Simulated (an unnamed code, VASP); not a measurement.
# K2Br: VASP beside the unnamed code

```xyz
3
Lattice="0.0000 4.0750 4.0750 4.0750 0.0000 4.0750 4.0750 4.0750 0.0000" Properties=species:S:1:pos:R:3 pbc="T T T"
K     2.0375    2.0375    2.0375
K     6.1125    6.1125    6.1125
Br    0.0000    0.0000    0.0000
```

Alike in both runs: functional PBEsol; k mesh 10 × 10 × 10; occupations gaussian, width 0.1 eV; no spin polarisation.

The unnamed code relaxed the structure, and its values are those at the end. VASP's run is a single point on that final structure, the one shown.

```csv
,VASP,unnamed code
version,VASP 6.6.1,unnamed code
potentials or method,"VASP PAW PBE potentials, release 64 (K_sv, Br)","scalar-relativistic, plane waves, PAW"
plane-wave cutoff (eV),520,420
valence electrons in the cell,25,25
```

|  | VASP | unnamed code | unnamed code less VASP |
| --- | --- | --- | --- |
| gap on the k mesh at the Fermi level (eV) | none | none | - |
| pressure (GPa) | 0.1 | 0.1 | -0.01 |

VASP's potentials were made for PBE, not for PBEsol. A gap of «none» marks a metal or a gap that the smearing closes.
